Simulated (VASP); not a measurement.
# Hf4Si3O16 (a cell with a defect) in VASP: single point with PBE

Aim: the single point of Hf4Si3O16 (a cell with a defect) with PBE.

All numbers are computed with VASP 6.6.1; they aren't measurements. Logs are shortened: lines on timing, memory, paths and dates and some standing lists are left out, and cuts for length are marked.

**1. The cell of the first run**

The cell holds a defect, 23 atoms: a = 6.647 Å, b = 6.647 Å, c = 6.015 Å, α = 90.00°, β = 90.00°, γ = 90.00°.

**2. Single point, PBE**

The input, INCAR:

```
SYSTEM = Hf4Si3O16
PREC = Accurate
ENCUT = 520
EDIFF = 1E-6
ISMEAR = -1
SIGMA = 0.01
LREAL = .FALSE.
LASPH = .TRUE.
NELM = 120
ALGO = Normal
ISIF = 2
LWAVE = .FALSE.
LCHARG = .FALSE.
GGA = PE
NBANDS = 91
NELECT = 152.0
GGA_COMPAT = .FALSE.
```

The input, KPOINTS:

```
Automatic mesh
0
Gamma
  1 1 1
  0.25 0.25 0.25
```

The input, POSCAR:

```
Hf4Si3O16
1.0
    6.6465279200      0.0000000000      0.0000000000
    0.0000000000      6.6465279200      0.0000000000
    0.0000000000      0.0000000000      6.0147349600
Hf Si O
4 3 16
Direct
    0.0002999765     -0.0005295677     -0.0005546354
    0.5003579173      0.4991922644      0.4994393651
    0.0004942119      0.4991073951      0.2959993688
    0.5005589783     -0.0009333237      0.7028906532
    0.0003603807      0.4993074967      0.7835870561
    0.5004296759     -0.0008228872      0.2153069406
    0.0005672104     -0.0008968188      0.4994444421
    0.0007019399      0.8194179614      0.3232903002
    0.5025857059      0.2914198901      0.7714697868
    0.1798139304      0.4974770376      0.6062023683
    0.6939907708     -0.0006307390      0.0547881922
    0.3075777892     -0.0010198327      0.0539336636
    0.8208527120      0.5014717086      0.6060107962
    0.0009633838      0.1790308762      0.3235178500
    0.4986128042      0.7076300426      0.7719919979
    0.2920131741      0.5008273340      0.2270113159
    0.8206530499     -0.0013750767      0.6754100589
    0.0007034494      0.6921119726      0.9450147479
    0.4983943168      0.1786895791      0.3928975075
    0.0001366969      0.3057026579      0.9440620171
    0.5021423624      0.8197341642      0.3926826655
    0.1802636013     -0.0009881359      0.6755787184
    0.7082260958      0.4969514391      0.2273059407
```

Potentials or basis: VASP PAW PBE potentials, release 64 (Hf_pv, Si, O).

Run with:

```console
$ cat potpaw_PBE.64/Hf_pv/POTCAR potpaw_PBE.64/Si/POTCAR potpaw_PBE.64/O/POTCAR > POTCAR
$ mpirun -np 1 vasp_std > vasp.out
```

OUTCAR:

```text
SYSTEM = Hf4Si3O16
   PREC = Accurate
   ENCUT = 520
   EDIFF = 1E-6
   ISMEAR = -1
   LREAL = .FALSE.
   LASPH = .TRUE.
   NELM = 120
   ISIF = 2
   GGA = PE
   NELECT = 152.0

 ion  position               nearest neighbor table
   1  0.000  0.999  0.999-  20 2.06  11 2.06  12 2.07  18 2.07  14 2.29  17 2.29  22 2.29   8 2.29
                             7 3.01   7 3.01   3 3.77   4 3.77   4 3.77   3 3.77
   2  0.500  0.499  0.499-   9 2.14  23 2.14  16 2.15  15 2.15  19 2.22  13 2.22  21 2.23  10 2.23
                             3 3.54   4 3.54   4 3.54   3 3.54
   3  0.000  0.499  0.296-  16 1.98  23 1.99  14 2.13   8 2.14  10 2.21  13 2.21  18 2.47  20 2.48
                             5 2.93   5 3.08   2 3.54   2 3.54   1 3.77   1 3.77
   4  0.501  0.999  0.703-  15 1.98   9 1.99  17 2.13  22 2.14  19 2.21  21 2.21  12 2.47  11 2.48
                             6 2.93   6 3.08   2 3.54   2 3.54   1 3.77   1 3.77
   5  0.000  0.499  0.784-  10 1.60  13 1.60  18 1.61  20 1.61   3 2.93   3 3.08
   6  0.500  0.999  0.215-  21 1.60  19 1.60  12 1.61  11 1.61   4 2.93   4 3.08
   7  0.001  0.999  0.499-  22 1.60   8 1.60  14 1.60  17 1.60   1 3.01   1 3.01
   8  0.001  0.819  0.323-   7 1.60   3 2.14   1 2.29
   9  0.503  0.291  0.771-   4 1.99   2 2.14
  10  0.180  0.497  0.606-   5 1.60   3 2.21   2 2.23
  11  0.694  0.999  0.055-   6 1.61   1 2.06   4 2.48
  12  0.308  0.999  0.054-   6 1.61   1 2.07   4 2.47
  13  0.821  0.501  0.606-   5 1.60   3 2.21   2 2.22
  14  0.001  0.179  0.324-   7 1.60   3 2.13   1 2.29
  15  0.499  0.708  0.772-   4 1.98   2 2.15
  16  0.292  0.501  0.227-   3 1.98   2 2.15
  17  0.821  0.999  0.675-   7 1.60   4 2.13   1 2.29
  18  0.001  0.692  0.945-   5 1.61   1 2.07   3 2.47
  19  0.498  0.179  0.393-   6 1.60   4 2.21   2 2.22
  20  0.000  0.306  0.944-   5 1.61   1 2.06   3 2.48
  21  0.502  0.820  0.393-   6 1.60   4 2.21   2 2.23
  22  0.180  0.999  0.676-   7 1.60   4 2.14   1 2.29
  23  0.708  0.497  0.227-   3 1.99   2 2.14

  LATTYP: Found a simple tetragonal cell.
 ALAT       =     6.6465279200
 C/A-ratio  =     0.9049439094

  Lattice vectors:

 A1 = (   6.6465279200,   0.0000000000,   0.0000000000)
 A2 = (   0.0000000000,   6.6465279200,   0.0000000000)
 A3 = (   0.0000000000,   0.0000000000,   6.0147349600)

Analysis of symmetry for initial positions (statically):
=====================================================================
 Subroutine PRICEL returns:
 Original cell was already a primitive cell.

 Routine SETGRP: Setting up the symmetry group for a
 simple tetragonal supercell.

 Subroutine GETGRP returns: Found  1 space group operations
 (whereof  1 operations were pure point group operations)
 out of a pool of 16 trial point group operations.

The static configuration has the point symmetry C_1 .

Analysis of symmetry for dynamics (positions and initial velocities):
=====================================================================
 Subroutine PRICEL returns:
 Original cell was already a primitive cell.

 Routine SETGRP: Setting up the symmetry group for a
 simple tetragonal supercell.

 Subroutine GETGRP returns: Found  1 space group operations
 (whereof  1 operations were pure point group operations)
 out of a pool of 16 trial point group operations.

The dynamic configuration has the point symmetry C_1 .

 Subroutine INISYM returns: Found  1 space group operations
 (whereof  1 operations are pure point group operations),
 and found     1 'primitive' translations

----------------------------------------------------------------------------------------

                                     Primitive cell

  volume of cell :     265.7089

  direct lattice vectors                    reciprocal lattice vectors
     6.646527920  0.000000000  0.000000000     0.150454495  0.000000000  0.000000000
     0.000000000  6.646527920  0.000000000     0.000000000  0.150454495  0.000000000
     0.000000000  0.000000000  6.014734960     0.000000000  0.000000000  0.166258365

  length of vectors
     6.646527920  6.646527920  6.014734960     0.150454495  0.150454495  0.166258365

  position of ions in fractional coordinates (direct lattice)
     0.000299977  0.999470432  0.999445365
     0.500357917  0.499192264  0.499439365
     0.000494212  0.499107395  0.295999369
     0.500558978  0.999066676  0.702890653
     0.000360381  0.499307497  0.783587056
     0.500429676  0.999177113  0.215306941
[... 15 lines left out ...]
     0.180263601  0.999011864  0.675578718
     0.708226096  0.496951439  0.227305941

  ion indices of the primitive-cell ions
   primitive index   ion index
                 1           1
                 2           2
                 3           3
                 4           4
                 5           5
                 6           6
[... 15 lines left out ...]
                22          22
                23          23

----------------------------------------------------------------------------------------

 KPOINTS: Automatic mesh

Automatic generation of k-mesh.
 Grid dimensions read from file:
 generate k-points for:    1    1    1

 Generating k-lattice:

  Cartesian coordinates                     Fractional coordinates (reciprocal lattice)
     0.150454495  0.000000000  0.000000000     1.000000000  0.000000000  0.000000000
     0.000000000  0.150454495  0.000000000     0.000000000  1.000000000  0.000000000
     0.000000000  0.000000000  0.166258365     0.000000000  0.000000000  1.000000000

  Length of vectors
     0.150454495  0.150454495  0.166258365

  Shift w.r.t. Gamma in fractional coordinates (k-lattice)
     0.250000000  0.250000000  0.250000000

 Subroutine IBZKPT returns following result:
 ===========================================

 Found      4 irreducible k-points:

 Following reciprocal coordinates:
            Coordinates               Weight
  0.250000  0.250000  0.250000      2.000000
 -0.250000  0.250000  0.250000      2.000000
 -0.250000 -0.250000  0.250000      2.000000
  0.250000 -0.250000  0.250000      2.000000
   k-points           NKPTS =      4   k-points in BZ     NKDIM =      4   number of bands    NBANDS=     91
   number of dos      NEDOS =    301   number of ions     NIONS =     23
   total plane-waves  NPLWV = 120000
   dimension x,y,z NGX =    50 NGY =   50 NGZ =   48
   dimension x,y,z NGXF=   100 NGYF=  100 NGZF=   96
   ions per type =               4   3  16
   NGX,Y,Z   is equivalent  to a cutoff of  12.51, 12.51, 13.27 a.u.
   NGXF,Y,Z  is equivalent  to a cutoff of  25.01, 25.01, 26.53 a.u.
 SYSTEM =  Hf4Si3O16
   PREC   = accura    normal or accurate (medium, high low for compatibility)
   ISTART =      0    job   : 0-new  1-cont  2-samecut
   ICHARG =      2    charge: 1-file 2-atom 10-const
   ISPIN  =      1    spin polarized calculation?
   LNONCOLLINEAR =      F non collinear calculations
   LSORBIT =      F    spin-orbit coupling
   LASPH  =      T    aspherical Exc in radial PAW
   ENCUT  =  520.0 eV  38.22 Ry    6.18 a.u.  12.36 12.36 11.18*2*pi/ulx,y,z
   NELM   =    120;   NELMIN=  2; NELMDL= -5     # of ELM steps
   EDIFF  = 0.1E-05   stopping-criterion for ELM
   LREAL  =      F    real-space projection
   EDIFFG = 0.1E-04   stopping-criterion for IOM
   NSW    =      0    number of steps for IOM
   IBRION =     -1    ionic relax: 0-MD 1-quasi-New 2-CG
   NFREE  =      0    steps in history (QN), initial steepest desc. (CG)
   ISIF   =      2    stress and relaxation
   ISYM   =      2    0-nonsym 1-usesym 2-fastsym
   POTIM  = 0.5000    time-step for ionic-motion
   TEBEG  =    0.0;   TEEND  =   0.0 temperature during run
   PSTRESS=    0.0 pullay stress
   NELECT =     152.0000    total number of electrons
   NUPDOWN=      -1.0000    fix difference up-down
   EMIN   =  10.00;   EMAX   =-10.00  energy-range for DOS
   EFERMI =   0.00;   METHOD = LEGACY
   ISMEAR =    -1;   SIGMA  =   0.01  broadening in eV -4-tet -1-fermi 0-gaus
   EFERMI_NEDOS =   21; number of points for ismear=-14 and -15
   IALGO  =     38    algorithm
   IMIX   =      4    mixing-type and parameters
     AMIX     =   0.40;   BMIX     =  1.00
     AMIX_MAG =   1.60;   BMIX_MAG =  1.00
  volume/ion in A,a.u.               =      11.55        77.96
  Fermi-wavevector in a.u.,A,eV,Ry     =   1.359004  2.568145 25.128478  1.846891
  Thomas-Fermi vector in A             =   2.485789
   LORBIT       =      0    0 simple, 1 ext, 2 COOP (PROOUT), +10 PAW based schemes
   GGA     = PE    functional components
   LHFCALC =     F    Hartree Fock is set to
   AEXX    =    0.0000 exact exchange contribution
   IVDW    =     0    specifies the selected vdW correction
   LEPSILON=     F    determine dielectric tensor
   LRPA    =     F    only Hartree local field effects (RPA)
 non-spin polarized calculation
  energy-cutoff  :      520.00
  volume of cell :      265.71
 maximum number of plane-waves:      7149
 NGX is ok and might be reduce to    50
   NGX = 25   NGY = 25   NGZ = 23

 number of electron     151.9999945 magnetization

 Free energy of the ion-electron system (eV)
  ---------------------------------------------------
  ext. energy  EPLUGINS =         0.00000000
  ---------------------------------------------------
  free energy    TOTEN  =      -184.57583207 eV

  energy without entropy =     -184.57583207  energy(sigma->0) =     -184.57583207

 E-fermi :   4.2760     XC(G=0): -10.8208

 val. band max:        3.9812718488   @ k =   0.2500  -0.2500   0.2500
 cond. band min:       7.2802114050   @ k =  -0.2500   0.2500   0.2500
 fundamental gap:      3.2989395562
 Fermi energy:         4.2760214334

 k-point     1 :       0.2500    0.2500    0.2500
  band No.  band energies     occupation
      1     -28.1695      2.00000
      2     -28.0939      2.00000
      3     -28.0925      2.00000
      4     -26.6165      2.00000
      5     -26.6134      2.00000
      6     -26.5948      2.00000
[... 80 lines left out ...]
     87       9.5727      0.00000
     88       9.8410      0.00000

 k-point     2 :      -0.2500    0.2500    0.2500
  band No.  band energies     occupation
      1     -28.1695      2.00000
      2     -28.0939      2.00000
      3     -28.0926      2.00000
      4     -26.6164      2.00000
      5     -26.6135      2.00000
      6     -26.5947      2.00000
[... 80 lines left out ...]
     87       9.5850      0.00000
     88       9.8301      0.00000

 k-point     3 :      -0.2500   -0.2500    0.2500
  band No.  band energies     occupation
      1     -28.1695      2.00000
      2     -28.0939      2.00000
      3     -28.0925      2.00000
      4     -26.6164      2.00000
      5     -26.6135      2.00000
      6     -26.5948      2.00000
[... 80 lines left out ...]
     87       9.5713      0.00000
     88       9.8440      0.00000

 k-point     4 :       0.2500   -0.2500    0.2500
  band No.  band energies     occupation
      1     -28.1695      2.00000
      2     -28.0939      2.00000
      3     -28.0926      2.00000
      4     -26.6164      2.00000
      5     -26.6135      2.00000
      6     -26.5947      2.00000
[... 80 lines left out ...]
     87       9.5851      0.00000
     88       9.8302      0.00000
 [bands above 88 left out]

------------------------ aborting loop because EDIFF is reached ----------------------------------------

  FORCE on cell =-STRESS in cart. coord.  units (eV):
  Direction    XX          YY          ZZ          XY          YZ          ZX
  --------------------------------------------------------------------------------------
  -------------------------------------------------------------------------------------
  Total       43.9707042     43.9734901     51.0419024     -0.0269901      0.0064160      0.0053530
  in kB      265.1354760    265.1522743    307.7735355     -0.1627456      0.0386873      0.0322774
  external PRESSURE =     279.3537619 kB  Pullay stress =       0.0000000 kB

 VOLUME and BASIS-vectors are now :
 -----------------------------------------------------------------------------
  energy-cutoff  :      520.00
  volume of cell :      265.71
      direct lattice vectors                 reciprocal lattice vectors
     6.646527920  0.000000000  0.000000000     0.150454495  0.000000000  0.000000000
     0.000000000  6.646527920  0.000000000     0.000000000  0.150454495  0.000000000
     0.000000000  0.000000000  6.014734960     0.000000000  0.000000000  0.166258365

 POSITION                                       TOTAL-FORCE (eV/Angst)
 -----------------------------------------------------------------------------------
      0.00199      6.64301      6.01140         0.046436     -0.056313     -0.000075
      3.32564      3.31790      3.00400         0.011180     -0.011285      0.000503
      0.00328      3.31733      1.78036        -0.038003      0.027832      0.030924
      3.32698      6.64032      4.22770        -0.023070      0.041760     -0.030317
      0.00240      3.31866      4.71307        -0.025812     -0.001474      0.043201
      3.32612      6.64106      1.29501         0.002033      0.031687     -0.043565
[... 15 lines left out ...]
      1.19813      6.63996      4.06343         0.131434      0.011973      0.110625
      4.70724      3.30300      1.36718         0.090361      0.027543      0.119097
 -----------------------------------------------------------------------------------
    total drift:                                0.000665     -0.001902     -0.000273

  FREE ENERGIE OF THE ION-ELECTRON SYSTEM (eV)
  ---------------------------------------------------
  free  energy   TOTEN  =      -184.5758320676 eV

  energy  without entropy=     -184.5758320676  energy(sigma->0) =     -184.57583207
```

Wall time 2.9 min (1 thread of Intel Xeon 8481C, shared host); peak memory 0.37 GiB.

Results:

| Property | Result |
| --- | --- |
| Free energy | -184.5758 eV |
| Largest force | 0.218 eV/Å |

Forces in eV/Å, atoms in the order of the input:
```
Hf   0.046 -0.056  0.000
Hf   0.011 -0.011  0.001
Hf  -0.038  0.028  0.031
Hf  -0.023  0.042 -0.030
Si  -0.026 -0.001  0.043
Si   0.002  0.032 -0.044
Si   0.004 -0.008  0.001
O   -0.011 -0.131 -0.109
O   -0.026 -0.093 -0.114
O    0.126  0.002 -0.171
O    0.148  0.007 -0.086
O   -0.185  0.008 -0.080
O   -0.085  0.001 -0.135
O   -0.007  0.129 -0.112
O    0.026  0.040 -0.131
O   -0.042 -0.026  0.127
O   -0.128  0.008  0.108
O   -0.007  0.185  0.080
O   -0.002  0.082  0.131
O   -0.005 -0.147  0.086
O   -0.001 -0.130  0.175
O    0.131  0.012  0.111
O    0.090  0.028  0.119
```

Levels at points of the mesh, in eV from the Fermi level:
```csv
k point,band 73,band 74,band 75,band 76,band 77,band 78,band 79,band 80
"(0.25, 0.25, 0.25)",-1.03,-0.90,-0.51,-0.30,3.00,3.22,3.24,3.88
```

Caveat: the cell carries a net charge on a neutralising background, which shifts energy and pressure; the cell is charged against a uniform background, so pressure and absolute levels hang on convention; spin-orbit coupling is left out, which moves the levels of the heavy elements.
